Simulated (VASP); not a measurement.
# Se (P3_121) in VASP: notebook

Runs on Se. Level: PBE+D3(BJ). Tasks: single point.

All numbers are computed with VASP 6.6.1; they aren't measurements. Logs are shortened: lines on timing, memory, paths and dates and some standing lists are left out, and cuts for length are marked.

### 1 The cell of the first run

It takes space group P3_121 (No. 152, trigonal). The conventional cell has a = 4.032 Å, b = 4.032 Å, c = 5.082 Å, α = 90.00°, β = 90.00°, γ = 120.00°. Within 3.2 Å of Se (site symmetry 2) lie 6 Se at 2.42 to 3.17 Å.

### 2 Single point, PBE+D3(BJ) (volume 23.845 Å^3 an atom, c/a of the conventional cell 1.2605)

The input, INCAR:

```
SYSTEM = Se
  ALGO = Normal
  EDIFF = 1E-7
  ENCUT = 520
  GGA = PE
  ISIF = 2
  ISMEAR = 0
  IVDW = 12
  LASPH = .TRUE.
  LCHARG = .FALSE.
  LREAL = .FALSE.
  LWAVE = .FALSE.
  NBANDS = 16
  NELM = 100
  PREC = Accurate
  SIGMA = 0.05
```

The input, KPOINTS:

```
k-points
0
G
  12 12 8
  0 0 0
```

The input, POSCAR:

```
Se
1.0
    4.0316836441      0.0000000000      0.0000000000
   -2.0158418221      3.4915404559      0.0000000000
    0.0000000000      0.0000000000      5.0817705982
Se
3
Direct
    0.2473450684      0.0000000000      0.3333333333
    0.0000000000      0.2473450684      0.6666666667
    0.7526549316      0.7526549316      0.0000000000
```

Potentials or basis: VASP PAW PBE potentials, release 64 (Se).

On the command line:

```bash
$ cat potpaw_PBE.64/Se/POTCAR > POTCAR
$ mpirun -np 1 vasp_std > vasp.out
```

OUTCAR:

```text
SYSTEM = Se
   EDIFF = 1E-7
   ENCUT = 520
   GGA = PE
   ISIF = 2
   ISMEAR = 0
   IVDW = 12
   LASPH = .TRUE.
   LREAL = .FALSE.
   NELM = 100
   PREC = Accurate
 IVDW          = 12

 ion  position               nearest neighbor table
   1  0.247  0.000  0.333-   3 2.42   2 2.42
   2  0.000  0.247  0.667-   3 2.42   1 2.42
   3  0.753  0.753  0.000-   1 2.42   2 2.42

  LATTYP: Found a hexagonal cell.
 ALAT       =     4.0316836441
 C/A-ratio  =     1.2604586686

  Lattice vectors:

 A1 = (   4.0316836441,   0.0000000000,   0.0000000000)
 A2 = (  -2.0158418221,   3.4915404559,   0.0000000000)
 A3 = (   0.0000000000,   0.0000000000,   5.0817705982)

Analysis of symmetry for initial positions (statically):
=====================================================================
 Subroutine PRICEL returns:
 Original cell was already a primitive cell.

 Routine SETGRP: Setting up the symmetry group for a
 hexagonal supercell.

 Subroutine GETGRP returns: Found  6 space group operations
 (whereof  2 operations were pure point group operations)
 out of a pool of 24 trial point group operations.

The static configuration has the point symmetry C_2 .
 The point group associated with its full space group is D_3 .

Analysis of symmetry for dynamics (positions and initial velocities):
=====================================================================
 Subroutine PRICEL returns:
 Original cell was already a primitive cell.

 Routine SETGRP: Setting up the symmetry group for a
 hexagonal supercell.

 Subroutine GETGRP returns: Found  6 space group operations
 (whereof  2 operations were pure point group operations)
 out of a pool of 24 trial point group operations.

The dynamic configuration has the point symmetry C_2 .
 The point group associated with its full space group is D_3 .

 Subroutine INISYM returns: Found  6 space group operations
 (whereof  2 operations are pure point group operations),
 and found     1 'primitive' translations

----------------------------------------------------------------------------------------

                                     Primitive cell

  volume of cell :      71.5350

  direct lattice vectors                    reciprocal lattice vectors
     4.031683644  0.000000000  0.000000000     0.248035334  0.143203267  0.000000000
    -2.015841822  3.491540456  0.000000000     0.000000000  0.286406534  0.000000000
     0.000000000  0.000000000  5.081770598     0.000000000  0.000000000  0.196781807

  length of vectors
     4.031683644  4.031683644  5.081770598     0.286406534  0.286406534  0.196781807

  position of ions in fractional coordinates (direct lattice)
     0.247345068  0.000000000  0.333333333
     1.000000000  0.247345068  0.666666667
[... 85 lines left out ...]
   ISIF   =      2    stress and relaxation
   ISYM   =      2    0-nonsym 1-usesym 2-fastsym
   POTIM  = 0.5000    time-step for ionic-motion
   TEBEG  =    0.0;   TEEND  =   0.0 temperature during run
   PSTRESS=    0.0 pullay stress
   NELECT =      18.0000    total number of electrons
   NUPDOWN=      -1.0000    fix difference up-down
   EMIN   =  10.00;   EMAX   =-10.00  energy-range for DOS
   EFERMI =   0.00;   METHOD = LEGACY
   ISMEAR =     0;   SIGMA  =   0.05  broadening in eV -4-tet -1-fermi 0-gaus
   EFERMI_NEDOS =   21; number of points for ismear=-14 and -15
   IALGO  =     38    algorithm
   IMIX   =      4    mixing-type and parameters
     AMIX     =   0.40;   BMIX     =  1.00
     AMIX_MAG =   1.60;   BMIX_MAG =  1.00
  volume/ion in A,a.u.               =      23.85       160.91
  Fermi-wavevector in a.u.,A,eV,Ry     =   1.033537  1.953102 14.533733  1.068199
  Thomas-Fermi vector in A             =   2.167789
   LORBIT       =      0    0 simple, 1 ext, 2 COOP (PROOUT), +10 PAW based schemes
   GGA     = PE    functional components
   LHFCALC =     F    Hartree Fock is set to
   AEXX    =    0.0000 exact exchange contribution
   IVDW    =    12    specifies the selected vdW correction
   LEPSILON=     F    determine dielectric tensor
   LRPA    =     F    only Hartree local field effects (RPA)
 non-spin polarized calculation
 Gauss-broadening in eV      SIGMA  =   0.05
  energy-cutoff  :      520.00
  volume of cell :       71.54
 maximum number of plane-waves:      1955
 NGX is ok and might be reduce to    30
   NGX = 15   NGY = 15   NGZ = 19

 number of electron      18.0000001 magnetization

 Free energy of the ion-electron system (eV)
  ---------------------------------------------------
  ext. energy  EPLUGINS =         0.00000000
  ---------------------------------------------------
  free energy    TOTEN  =       -10.38015563 eV

  energy without entropy =      -10.38015563  energy(sigma->0) =      -10.38015563

 E-fermi :   4.2414     XC(G=0):  -9.5527

 val. band max:        4.0142970435   @ k =   0.4167   0.1667   0.5000
 cond. band min:       4.5327461726   @ k =   0.3333   0.3333   0.5000
 fundamental gap:      0.5184491291
 Fermi energy:         4.2413811201

 k-point     1 :       0.0000    0.0000    0.0000
  band No.  band energies     occupation
      1     -12.2044      2.00000
      2      -8.0072      2.00000
      3      -8.0072      2.00000
      4       0.2215      2.00000
      5       0.4863      2.00000
      6       0.4863      2.00000
[... 433 lines left out ...]
      3      -7.2125      2.00000
      4      -0.7568      2.00000
      5      -0.4340      2.00000
      6       0.4637      2.00000
[... 8 lines left out ...]
     15      11.8349      0.00000
     16      12.5176      0.00000

 [... further k-points ...]

------------------------ aborting loop because EDIFF is reached ----------------------------------------

 Edisp (eV)   -1.09961

 E8    (eV) :    -0.4545

  FORCE on cell =-STRESS in cart. coord.  units (eV):
  Direction    XX          YY          ZZ          XY          YZ          ZX
  --------------------------------------------------------------------------------------
  -------------------------------------------------------------------------------------
  Total       0.73394     0.73394     1.18444    -0.00000     0.00000     0.00000
  in kB      16.43824    16.43824    26.52808    -0.00000     0.00000     0.00000
  external pressure =       19.80 kB  Pullay stress =        0.00 kB

 VOLUME and BASIS-vectors are now :
 -----------------------------------------------------------------------------
  energy-cutoff  :      520.00
  volume of cell :       71.54
      direct lattice vectors                 reciprocal lattice vectors
     4.031683644  0.000000000  0.000000000     0.248035334  0.143203267  0.000000000
    -2.015841822  3.491540456  0.000000000     0.000000000  0.286406534  0.000000000
     0.000000000  0.000000000  5.081770598     0.000000000  0.000000000  0.196781807

 POSITION                                       TOTAL-FORCE (eV/Angst)
 -----------------------------------------------------------------------------------
      0.99722      0.00000      1.69392         0.222690      0.000000     -0.000000
     -0.49861      0.86362      3.38785        -0.111345      0.192855      0.000000
      1.51723      2.62793      0.00000        -0.111345     -0.192855     -0.000000
 -----------------------------------------------------------------------------------
    total drift:                               -0.000000     -0.000000     -0.000000

  FREE ENERGIE OF THE ION-ELECTRON SYSTEM (eV)
  ---------------------------------------------------
  free  energy   TOTEN  =       -11.4797620786 eV

  energy  without entropy=      -11.4797620786  energy(sigma->0) =      -11.47976208
```

Wall time 56 s (1 thread of AMD EPYC 9R45 (Zen 5), shared host); peak memory 0.24 GiB.

Results:

```yaml
Free_energy: -11.4798 eV
Pressure: 2.0 GPa
Largest_force: 0.223 eV/Å
Band_gap_on_the_k_mesh: 0.52 eV, indirect (least direct gap 0.54 eV)
Dispersion_energy_per_atom: -0.367 eV
```

Forces in eV/Å, atoms in the order of the input:
```
Se   0.223  0.000  0.000
Se  -0.111  0.193  0.000
Se  -0.111 -0.193  0.000
```

Stress tensor (GPa, compression positive):
```
1.64 0.00 0.00
0.00 1.64 0.00
0.00 0.00 2.65
```

### 3 Single point, PBE+D3(BJ) (volume 23.845 Å^3 an atom, c/a of the conventional cell 1.1631)

The input, INCAR:

```
SYSTEM = Se
PREC     = Accurate       ! precision mode
ENCUT    = 520            ! plane-wave cutoff, eV
EDIFF    = 1E-6           ! SCF threshold, eV
ISMEAR   = 0              ! smearing method
SIGMA    = 0.05           ! smearing width, eV
LREAL    = .FALSE.        ! projectors in reciprocal space
LASPH    = .TRUE.         ! aspherical terms in the spheres
NELM     = 100            ! most SCF steps
ALGO     = Normal         ! electronic algorithm
ISIF     = 2              ! what is computed and relaxed
LWAVE    = .FALSE.        ! write WAVECAR
LCHARG   = .FALSE.        ! write CHGCAR
GGA      = PE             ! functional
IVDW     = 12             ! dispersion correction
NBANDS   = 16             ! bands
```

The input, KPOINTS:

```
regular mesh
0
G
  12 12 8
  0 0 0
```

The input, POSCAR:

```
Se
1.0
    4.1411754559      0.0000000000      0.0000000000
   -2.0705877280      3.5863631464      0.0000000000
    0.0000000000      0.0000000000      4.8166011728
Se
3
Direct
    0.2473450684      0.0000000000      0.3333333333
    0.0000000000      0.2473450684      0.6666666667
    0.7526549316      0.7526549316      0.0000000000
```

Potentials or basis: VASP PAW PBE potentials, release 64 (Se).

On the command line:

```bash
$ cat potpaw_PBE.64/Se/POTCAR > POTCAR
$ mpirun -np 1 vasp_std > vasp.out
```

OUTCAR:

```text
SYSTEM = Se
   PREC = Accurate
   ENCUT = 520
   EDIFF = 1E-6
   ISMEAR = 0
   LREAL = .FALSE.
   LASPH = .TRUE.
   NELM = 100
   ISIF = 2
   GGA = PE
   IVDW = 12
 IVDW          = 12

 ion  position               nearest neighbor table
   1  0.247  0.000  0.333-   3 2.39   2 2.39
   2  0.000  0.247  0.667-   3 2.39   1 2.39
   3  0.753  0.753  0.000-   1 2.39   2 2.39

  LATTYP: Found a hexagonal cell.
 ALAT       =     4.1411754559
 C/A-ratio  =     1.1631000000

  Lattice vectors:

 A1 = (   4.1411754559,   0.0000000000,   0.0000000000)
 A2 = (  -2.0705877280,   3.5863631464,   0.0000000000)
 A3 = (   0.0000000000,   0.0000000000,   4.8166011728)

Analysis of symmetry for initial positions (statically):
=====================================================================
 Subroutine PRICEL returns:
 Original cell was already a primitive cell.

 Routine SETGRP: Setting up the symmetry group for a
 hexagonal supercell.

 Subroutine GETGRP returns: Found  6 space group operations
 (whereof  2 operations were pure point group operations)
 out of a pool of 24 trial point group operations.

The static configuration has the point symmetry C_2 .
 The point group associated with its full space group is D_3 .

Analysis of symmetry for dynamics (positions and initial velocities):
=====================================================================
 Subroutine PRICEL returns:
 Original cell was already a primitive cell.

 Routine SETGRP: Setting up the symmetry group for a
 hexagonal supercell.

 Subroutine GETGRP returns: Found  6 space group operations
 (whereof  2 operations were pure point group operations)
 out of a pool of 24 trial point group operations.

The dynamic configuration has the point symmetry C_2 .
 The point group associated with its full space group is D_3 .

 Subroutine INISYM returns: Found  6 space group operations
 (whereof  2 operations are pure point group operations),
 and found     1 'primitive' translations

----------------------------------------------------------------------------------------

                                     Primitive cell

  volume of cell :      71.5350

  direct lattice vectors                    reciprocal lattice vectors
     4.141175456  0.000000000  0.000000000     0.241477332  0.139417003  0.000000000
    -2.070587728  3.586363146  0.000000000     0.000000000  0.278834005  0.000000000
     0.000000000  0.000000000  4.816601173     0.000000000  0.000000000  0.207615280

  length of vectors
     4.141175456  4.141175456  4.816601173     0.278834005  0.278834005  0.207615280

  position of ions in fractional coordinates (direct lattice)
     0.247345068  0.000000000  0.333333333
     0.000000000  0.247345068  0.666666667
     0.752654932  0.752654932  0.000000000

  ion indices of the primitive-cell ions
   primitive index   ion index
                 1           1
                 2           2
                 3           3

----------------------------------------------------------------------------------------

 KPOINTS: regular mesh

Automatic generation of k-mesh.
 Grid dimensions read from file:
 generate k-points for:   12   12    8

 Generating k-lattice:

  Cartesian coordinates                     Fractional coordinates (reciprocal lattice)
     0.020123111  0.011618084  0.000000000     0.083333333  0.000000000  0.000000000
     0.000000000  0.023236167  0.000000000     0.000000000  0.083333333  0.000000000
     0.000000000  0.000000000  0.025951910     0.000000000  0.000000000  0.125000000

  Length of vectors
     0.023236167  0.023236167  0.025951910

  Shift w.r.t. Gamma in fractional coordinates (k-lattice)
     0.000000000  0.000000000  0.000000000

 Subroutine IBZKPT returns following result:
 ===========================================

 Found    131 irreducible k-points:

 Following reciprocal coordinates:
            Coordinates               Weight
  0.000000  0.000000  0.000000      1.000000
  0.083333  0.000000  0.000000      6.000000
  0.166667  0.000000  0.000000      6.000000
  0.250000 -0.000000  0.000000      6.000000
  0.333333 -0.000000  0.000000      6.000000
  0.416667  0.000000  0.000000      6.000000
[... 16 lines left out ...]
  0.166667  0.000000  0.125000      6.000000
  0.000000  0.166667  0.125000      6.000000
 [... further k-points ...]
   k-points           NKPTS =    131   k-points in BZ     NKDIM =    131   number of bands    NBANDS=     16
   number of dos      NEDOS =    301   number of ions     NIONS =      3
   total plane-waves  NPLWV =  36864
   dimension x,y,z NGX =    32 NGY =   32 NGZ =   36
   dimension x,y,z NGXF=    64 NGYF=   64 NGZF=   72
   ions per type =               3
   NGX,Y,Z   is equivalent  to a cutoff of  12.85, 12.85, 12.43 a.u.
   NGXF,Y,Z  is equivalent  to a cutoff of  25.69, 25.69, 24.85 a.u.
 SYSTEM =  Se
   PREC   = accura    normal or accurate (medium, high low for compatibility)
   ISTART =      0    job   : 0-new  1-cont  2-samecut
   ICHARG =      2    charge: 1-file 2-atom 10-const
   ISPIN  =      1    spin polarized calculation?
   LNONCOLLINEAR =      F non collinear calculations
   LSORBIT =      F    spin-orbit coupling
   LASPH  =      T    aspherical Exc in radial PAW
   ENCUT  =  520.0 eV  38.22 Ry    6.18 a.u.   7.70  7.70  8.96*2*pi/ulx,y,z
   NELM   =    100;   NELMIN=  2; NELMDL= -5     # of ELM steps
   EDIFF  = 0.1E-05   stopping-criterion for ELM
   LREAL  =      F    real-space projection
   EDIFFG = 0.1E-04   stopping-criterion for IOM
   NSW    =      0    number of steps for IOM
   IBRION =     -1    ionic relax: 0-MD 1-quasi-New 2-CG
   NFREE  =      0    steps in history (QN), initial steepest desc. (CG)
   ISIF   =      2    stress and relaxation
   ISYM   =      2    0-nonsym 1-usesym 2-fastsym
   POTIM  = 0.5000    time-step for ionic-motion
   TEBEG  =    0.0;   TEEND  =   0.0 temperature during run
   PSTRESS=    0.0 pullay stress
   NELECT =      18.0000    total number of electrons
   NUPDOWN=      -1.0000    fix difference up-down
   EMIN   =  10.00;   EMAX   =-10.00  energy-range for DOS
   EFERMI =   0.00;   METHOD = LEGACY
   ISMEAR =     0;   SIGMA  =   0.05  broadening in eV -4-tet -1-fermi 0-gaus
   EFERMI_NEDOS =   21; number of points for ismear=-14 and -15
   IALGO  =     38    algorithm
   IMIX   =      4    mixing-type and parameters
     AMIX     =   0.40;   BMIX     =  1.00
     AMIX_MAG =   1.60;   BMIX_MAG =  1.00
  volume/ion in A,a.u.               =      23.84       160.91
  Fermi-wavevector in a.u.,A,eV,Ry     =   1.033537  1.953102 14.533733  1.068199
  Thomas-Fermi vector in A             =   2.167789
   LORBIT       =      0    0 simple, 1 ext, 2 COOP (PROOUT), +10 PAW based schemes
   GGA     = PE    functional components
   LHFCALC =     F    Hartree Fock is set to
   AEXX    =    0.0000 exact exchange contribution
   IVDW    =    12    specifies the selected vdW correction
   LEPSILON=     F    determine dielectric tensor
   LRPA    =     F    only Hartree local field effects (RPA)
 non-spin polarized calculation
 Gauss-broadening in eV      SIGMA  =   0.05
  energy-cutoff  :      520.00
  volume of cell :       71.53
 maximum number of plane-waves:      1986
 NGX is ok and might be reduce to    32
   NGX = 15   NGY = 15   NGZ = 17

 number of electron      17.9999995 magnetization

 Free energy of the ion-electron system (eV)
  ---------------------------------------------------
  ext. energy  EPLUGINS =         0.00000000
  ---------------------------------------------------
  free energy    TOTEN  =       -10.31807629 eV

  energy without entropy =      -10.31807629  energy(sigma->0) =      -10.31807629

 E-fermi :   4.4129     XC(G=0):  -9.5255

 val. band max:        4.2153994262   @ k =   0.5000  -0.0000   0.5000
 cond. band min:       4.7253836110   @ k =   0.0000   0.0000   0.5000
 fundamental gap:      0.5099841848
 Fermi energy:         4.4128555882

 k-point     1 :       0.0000    0.0000    0.0000
  band No.  band energies     occupation
      1     -12.3181      2.00000
      2      -7.8471      2.00000
      3      -7.8471      2.00000
      4      -0.1643      2.00000
      5       0.2794      2.00000
      6       0.2794      2.00000
[... 433 lines left out ...]
      3      -7.0934      2.00000
      4      -0.9250      2.00000
      5      -0.4572      2.00000
      6       0.2020      2.00000
[... 8 lines left out ...]
     15      11.8202      0.00000
     16      12.4989      0.00000

 [... further k-points ...]

------------------------ aborting loop because EDIFF is reached ----------------------------------------

 Edisp (eV)   -1.09805

 E8    (eV) :    -0.4535

  FORCE on cell =-STRESS in cart. coord.  units (eV):
  Direction    XX          YY          ZZ          XY          YZ          ZX
  --------------------------------------------------------------------------------------
  -------------------------------------------------------------------------------------
  Total       1.05108     1.05108     2.90487    -0.00000    -0.00000    -0.00000
  in kB      23.54109    23.54109    65.06063    -0.00000    -0.00000    -0.00000
  external pressure =       37.38 kB  Pullay stress =        0.00 kB

 VOLUME and BASIS-vectors are now :
 -----------------------------------------------------------------------------
  energy-cutoff  :      520.00
  volume of cell :       71.53
      direct lattice vectors                 reciprocal lattice vectors
     4.141175456  0.000000000  0.000000000     0.241477332  0.139417003  0.000000000
    -2.070587728  3.586363146  0.000000000     0.000000000  0.278834005  0.000000000
     0.000000000  0.000000000  4.816601173     0.000000000  0.000000000  0.207615280

 POSITION                                       TOTAL-FORCE (eV/Angst)
 -----------------------------------------------------------------------------------
      1.02430      0.00000      1.60553         0.328228      0.000000      0.000000
     -0.51215      0.88707      3.21107        -0.164114      0.284254      0.000000
      1.55844      2.69929      0.00000        -0.164114     -0.284254      0.000000
 -----------------------------------------------------------------------------------
    total drift:                                0.000000     -0.000000      0.000000

  FREE ENERGIE OF THE ION-ELECTRON SYSTEM (eV)
  ---------------------------------------------------
  free  energy   TOTEN  =       -11.4161296692 eV

  energy  without entropy=      -11.4161296691  energy(sigma->0) =      -11.41612967
```

It took 51 s on 1 thread of AMD EPYC 9R45 (Zen 5), shared host; peak memory 0.24 GiB.

Results:

* Free energy: -11.4161 eV
* Pressure: 3.7 GPa
* Largest force: 0.328 eV/Å
* Band gap on the k mesh: 0.51 eV, indirect (least direct gap 1.20 eV)
* Dispersion energy per atom: -0.366 eV

Forces on the atoms (eV/Å):
```
Se   0.328  0.000  0.000
Se  -0.164  0.284  0.000
Se  -0.164 -0.284  0.000
```

Stress tensor (GPa, compression positive):
```
2.35 0.00 0.00
0.00 2.35 0.00
0.00 0.00 6.51
```

 A k mesh can miss the band edges.

[end of part 1 of 2]
